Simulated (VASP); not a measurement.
# HPbNO4 (P1) in VASP: settings compared

Aim: see how the results for HPbNO4 move with the level of theory and the settings. Levels: B3LYP, r2SCANh. Tasks: single point.

Program: VASP 6.6.1. These are calculated values, not measurements. Logs are shortened: lines on timing, memory, paths and dates and some standing lists are left out, and cuts for length are marked.

## (1) The cell of the first run

The typed cell holds 7 atoms: a = 3.857 Å, b = 4.338 Å, c = 5.984 Å, α = 81.87°, β = 83.26°, γ = 87.68°.

## (2) Single point, B3LYP

POSCAR reads:

```
HPbNO4
1.0
    3.8570700000      0.0017800000     -0.0365800000
    0.1735300000      4.3343600000     -0.0164700000
    0.7580300000      0.8387300000      5.8766200000
H Pb N O
1 1 1 4
Direct
    0.6151100000      0.8955900000      0.1984400000
    0.6459700000      0.4465100000      0.9168500000
    0.7147400000      0.2381000000      0.5005800000
    0.1695800000      0.4700700000      0.7776800000
    0.6291900000      0.9704500000      0.4984500000
    0.5642400000      0.9258300000      0.0384900000
    0.7802200000      0.4225000000      0.3195100000
```

INCAR.step1 reads:

```
ALGO     = Normal         # electronic algorithm
EDIFF    = 1E-5           # SCF threshold, eV
ENCUT    = 520            # plane-wave cutoff, eV
GGA      = PE             # functional
ISIF     = 2              # what is computed and relaxed
ISMEAR   = -1             # smearing method
LASPH    = True           # aspherical terms in the spheres
LCHARG   = False          # write CHGCAR
LREAL    = False          # projectors in reciprocal space
LWAVE    = True           # write WAVECAR
NBANDS   = 31             # bands
NELM     = 100            # most SCF steps
PREC     = Accurate       # precision mode
SIGMA    = 0.05           # smearing width, eV
```

INCAR.step2 reads:

```
AEXX     = 0.2            # exact-exchange fraction
AGGAC    = 0.81         
AGGAX    = 0.72         
ALDAC    = 0.19         
ALGO     = Normal         # electronic algorithm
EDIFF    = 1E-7           # SCF threshold, eV
ENCUT    = 520            # plane-wave cutoff, eV
GGA      = B3             # functional
ISIF     = 2              # what is computed and relaxed
ISMEAR   = -1             # smearing method
ISTART   = 1            
LASPH    = True           # aspherical terms in the spheres
LCHARG   = False          # write CHGCAR
LHFCALC  = True           # exact exchange
LREAL    = False          # projectors in reciprocal space
LWAVE    = False          # write WAVECAR
NBANDS   = 31             # bands
NELM     = 100            # most SCF steps
PREC     = Accurate       # precision mode
PRECFOCK = Fast         
SIGMA    = 0.05           # smearing width, eV
```

KPOINTS reads:

```
k-points
0
Gamma
  3 3 2
```

Potentials or basis: VASP PAW PBE potentials, release 64 (H, Pb_d, N, O).

Launch:

```console
$ cat potpaw_PBE.64/H/POTCAR potpaw_PBE.64/Pb_d/POTCAR potpaw_PBE.64/N/POTCAR potpaw_PBE.64/O/POTCAR > POTCAR
$ cp INCAR.step1 INCAR
$ mpirun -np 1 vasp_std > vasp.out
$ cp INCAR.step2 INCAR
$ mpirun -np 1 vasp_std > vasp.out
```

OUTCAR:

```text
AEXX = 0.2
   EDIFF = 1E-7
   ENCUT = 520
   GGA = B3
   ISIF = 2
   ISMEAR = -1
   ISTART = 1
   LASPH = True
   LHFCALC = True
   LREAL = False
   NELM = 100
   PREC = Accurate
   PRECFOCK = Fast

 ion  position               nearest neighbor table
   1  0.615  0.896  0.198-   6 0.99
   2  0.646  0.447  0.917-   4 2.09   4 2.10   6 2.30   6 2.30   7 2.51   3 2.75
   3  0.715  0.238  0.501-   5 1.22   7 1.26   2 2.75
   4  0.170  0.470  0.778-   2 2.09   2 2.10
   5  0.629  0.970  0.498-   3 1.22
   6  0.564  0.926  0.038-   1 0.99   2 2.30   2 2.30
   7  0.780  0.422  0.320-   3 1.26   2 2.51

  LATTYP: Found a triclinic cell.
 ALAT       =     9.0022731292
 B/A-ratio  =     1.1034313029
 C/A-ratio  =     0.8320978899
 COS(alpha) =     0.0134657135
 COS(beta)  =     0.5861289562
 COS(gamma) =     0.8046043717

  Lattice vectors:

 A1 = (  -7.8876700000,  -4.3379200000,   0.0896300000)
 A2 = (  -7.1296400000,  -3.4991900000,   5.9662500000)
 A3 = (  -4.6151000000,  -0.8405100000,  -5.8400400000)

Analysis of symmetry for initial positions (statically):
=====================================================================
 Subroutine PRICEL returns:
 Original cell was already a primitive cell.

 Routine SETGRP: Setting up the symmetry group for a
 triclinic supercell.

 Subroutine GETGRP returns: Found  1 space group operations
 (whereof  1 operations were pure point group operations)
 out of a pool of  2 trial point group operations.

The static configuration has the point symmetry C_1 .

Analysis of symmetry for dynamics (positions and initial velocities):
=====================================================================
 Subroutine PRICEL returns:
 Original cell was already a primitive cell.

 Routine SETGRP: Setting up the symmetry group for a
 triclinic supercell.

 Subroutine GETGRP returns: Found  1 space group operations
 (whereof  1 operations were pure point group operations)
 out of a pool of  2 trial point group operations.

The dynamic configuration has the point symmetry C_1 .

 Subroutine INISYM returns: Found  1 space group operations
 (whereof  1 operations are pure point group operations),
[... 96 lines left out ...]
   NFREE  =      0    steps in history (QN), initial steepest desc. (CG)
   ISIF   =      2    stress and relaxation
   ISYM   =      3    0-nonsym 1-usesym 2-fastsym
   POTIM  = 0.5000    time-step for ionic-motion
   TEBEG  =    0.0;   TEEND  =   0.0 temperature during run
   PSTRESS=    0.0 pullay stress
   NELECT =      44.0000    total number of electrons
   NUPDOWN=      -1.0000    fix difference up-down
   EMIN   =  10.00;   EMAX   =-10.00  energy-range for DOS
   EFERMI =   0.00;   METHOD = LEGACY
   ISMEAR =    -1;   SIGMA  =   0.05  broadening in eV -4-tet -1-fermi 0-gaus
   EFERMI_NEDOS =   21; number of points for ismear=-14 and -15
   IALGO  =     38    algorithm
   IMIX   =      1    mixing-type and parameters
     AMIX     =   0.40;   BMIX     =  1.00
     AMIX_MAG =   1.60;   BMIX_MAG =  1.00
  volume/ion in A,a.u.               =      14.06        94.87
  Fermi-wavevector in a.u.,A,eV,Ry     =   1.251827  2.365609 21.321279  1.567070
  Thomas-Fermi vector in A             =   2.385756
   LORBIT       =      0    0 simple, 1 ext, 2 COOP (PROOUT), +10 PAW based schemes
   GGA     = B3    functional components
   LHFCALC =     T    Hartree Fock is set to
   PRECFOCK=fast      Normal, Fast or Accurate (Low or Medium for compatibility)
   ENCUT4O =  -1.0   cutoff for four orbital integrals eV
   NKREDX  =     1    reduce k-point grid by
   NKREDY  =     1    reduce k-point grid by
   NKREDZ  =     1    reduce k-point grid by
   AEXX    =    0.2000 exact exchange contribution
   HFSCREEN=    0.0000 screening length (either q_TF or 0.3 A-1)
   HFSCREENC=   0.0000 screening length for correlation (either q_TF or 0.3 A-1)
   ENCUTFOCK=  -1.0 apply spherical cutoff to Coloumb kernel
   IVDW    =     0    specifies the selected vdW correction
   LEPSILON=     F    determine dielectric tensor
   LRPA    =     F    only Hartree local field effects (RPA)
 non-spin polarized calculation
  energy-cutoff  :      520.00
  volume of cell :       98.41
 maximum number of plane-waves:      2662
 NGX is ok and might be reduce to    30

 number of electron      43.9999991 magnetization

 Free energy of the ion-electron system (eV)
  ---------------------------------------------------
  ext. energy  EPLUGINS =         0.00000000
  ---------------------------------------------------
  free energy    TOTEN  =       -48.25958758 eV

  energy without entropy =      -48.25958601  energy(sigma->0) =      -48.25958679

 E-fermi :   0.3674     XC(G=0):  -7.2066

 val. band max:       -0.2924903113   @ k =   0.3333   0.0000   0.0000
 cond. band min:       0.9404171264   @ k =   0.0000   0.0000   0.5000
 fundamental gap:      1.2329074377
 Fermi energy:         0.3673773276

 k-point     1 :       0.0000    0.0000    0.0000
  band No.  band energies     occupation
      1     -26.4700      2.00000
      2     -21.8956      2.00000
      3     -20.1677      2.00000
      4     -19.6781      2.00000
      5     -17.2283      2.00000
      6     -17.1292      2.00000
[... 329 lines left out ...]
     30      12.6778      0.00000
     31      12.9869      0.00000

------------------------ aborting loop because EDIFF is reached ----------------------------------------

  FORCE on cell =-STRESS in cart. coord.  units (eV):
  Direction    XX          YY          ZZ          XY          YZ          ZX
  --------------------------------------------------------------------------------------
  -------------------------------------------------------------------------------------
  Total       -1.3290997     -1.4871932     -1.5941546     -0.1425588      0.1685209     -0.1297896
  in kB      -21.6383179    -24.2121477    -25.9535269     -2.3209196      2.7435929     -2.1130308
  external PRESSURE =     -23.9346641 kB  Pullay stress =       0.0000000 kB

 VOLUME and BASIS-vectors are now :
 -----------------------------------------------------------------------------
  energy-cutoff  :      520.00
  volume of cell :       98.41
      direct lattice vectors                 reciprocal lattice vectors
     3.857070000  0.001780000 -0.036580000     0.258966393 -0.010489196 -0.031907234
     0.173530000  4.334360000 -0.016470000    -0.000418053  0.230606447 -0.032858965
     0.758030000  0.838730000  5.876620000     0.001610808  0.000581013  0.169875140

 POSITION                                       TOTAL-FORCE (eV/Angst)
 -----------------------------------------------------------------------------------
      2.67836      4.04934      1.12891        -0.161952     -0.034930     -0.288575
      3.26403      2.70547      5.35700         0.025831     -0.016458     -0.206698
      3.17757      1.45313      2.91165         0.018459      0.131132      0.367559
      1.32516      2.69002      4.55618        -0.050218      0.030124      0.426131
      2.97307      4.62546      2.89020         0.048626      0.144858     -0.218829
      2.36615      4.04617      0.19030         0.242378      0.019756      0.203356
      3.32488      2.10064      1.84214        -0.123123     -0.274482     -0.282944
 -----------------------------------------------------------------------------------
    total drift:                                0.001282     -0.000080      0.005221

  FREE ENERGIE OF THE ION-ELECTRON SYSTEM (eV)
  ---------------------------------------------------
  free  energy   TOTEN  =       -48.2595875823 eV

  energy  without entropy=      -48.2595860067  energy(sigma->0) =      -48.25958679
```

It took 8.8 min on 1 thread of Intel Xeon (Emerald Rapids), shared host; peak memory 0.24 GiB.

Results:

* Free energy: -48.2596 eV
* Pressure: -2.4 GPa
* Largest force: 0.430 eV/Å
* Band gap on the k mesh: 1.23 eV (least direct gap 1.31 eV)

Forces on the atoms (eV/Å):
```
H   -0.162 -0.035 -0.289
Pb   0.026 -0.016 -0.207
N    0.018  0.131  0.368
O   -0.050  0.030  0.426
O    0.049  0.145 -0.219
O    0.242  0.020  0.203
O   -0.123 -0.274 -0.283
```

Levels at points of the mesh, in eV from the valence-band top:
| k point | band 19 | band 20 | band 21 | band 22 | band 23 | band 24 | band 25 | band 26 |
| --- | --- | --- | --- | --- | --- | --- | --- | --- |
| (0.00, 0.00, 0.00) | -1.79 | -1.51 | -1.28 | -0.70 | 2.39 | 5.02 | 6.97 | 8.83 |
| (0.00, 0.00, 0.50) | -1.94 | -1.53 | -1.34 | -0.07 | 1.23 | 5.12 | 7.44 | 9.82 |

Caveat: the k points lie up to 0.55 Å⁻¹ apart; the standard files for N, O and F lose accuracy on very short bonds; the PAW data sets were made with another functional, which shifts forces and pressure a little; spin-orbit coupling is left out, which moves the levels of the heavy elements. A k mesh can miss the band edges.

## (3) Single point, r2SCANh

POSCAR is that of step 2.

INCAR.step1 reads:

```
SYSTEM = HPbNO4
PREC = Accurate
ENCUT = 1100
EDIFF = 1E-5
ISMEAR = -1
SIGMA = 0.05
LREAL = .FALSE.
LASPH = .TRUE.
NELM = 120
ALGO = Normal
ISIF = 2
LWAVE = .TRUE.
LCHARG = .FALSE.
GGA = PE
NBANDS = 31
GGA_COMPAT = .FALSE.
```

INCAR.step2 reads:

```
SYSTEM = HPbNO4
PREC = Accurate
ENCUT = 1100
EDIFF = 1E-6
ISMEAR = -1
SIGMA = 0.05
LREAL = .FALSE.
LASPH = .TRUE.
NELM = 120
ALGO = Normal
ISIF = 2
LWAVE = .FALSE.
LCHARG = .FALSE.
METAGGA = R2SCAN
LHFCALC = .TRUE.
AEXX = 0.1
LMIXTAU = .TRUE.
PRECFOCK = Normal
ISTART = 1
NBANDS = 31
GGA_COMPAT = .FALSE.
```

KPOINTS reads:

```
regular mesh
0
G
  3 3 2
  0 0 0
```

Potentials or basis: VASP PAW PBE potentials, release 64 (H_h, Pb_d, N_h, O_h).

Launch:

```console
$ cat potpaw_PBE.64/H_h/POTCAR potpaw_PBE.64/Pb_d/POTCAR potpaw_PBE.64/N_h/POTCAR potpaw_PBE.64/O_h/POTCAR > POTCAR
$ cp INCAR.step1 INCAR
$ mpirun -np 1 vasp_std > vasp.out
$ cp INCAR.step2 INCAR
$ mpirun -np 1 vasp_std > vasp.out
```

It took 37 min on 1 thread of Intel Xeon Platinum 8488C (Sapphire Rapids), shared host; peak memory 0.55 GiB.

The run converged. Its results:

```
Free energy            : -96.5997 eV
Pressure               : -6.0 GPa
Largest force          : 1.076 eV/Å
Band gap on the k mesh : 0.78 eV (least direct gap 0.87 eV)
```

Forces in eV/Å, atoms in the order of the input:
```
H   -0.191 -0.020 -0.487
Pb   0.025 -0.033 -0.254
N   -0.190 -0.365 -0.253
O   -0.038  0.016  0.540
O    0.334  1.012 -0.149
O    0.285  0.015  0.285
O   -0.226 -0.624  0.319
```

Stress tensor (GPa, compression positive):
```
-4.97 -0.86 -0.22
-0.86 -6.86  0.79
-0.22  0.79 -6.15
```

Levels at points of the mesh, in eV from the valence-band top:
```tsv
k point	band 20	band 21	band 22	band 23	band 24	band 25
(0.00, 0.00, 0.00)	-1.48	-1.24	-0.71	1.92	4.34	6.50
(0.00, 0.00, 0.50)	-1.49	-1.29	-0.10	0.78	4.44	6.96
```

Caveat: the k points lie up to 0.55 Å⁻¹ apart; the PAW data sets were made with another functional, which shifts forces and pressure a little; spin-orbit coupling is left out, which moves the levels of the heavy elements. A k mesh can miss the band edges.
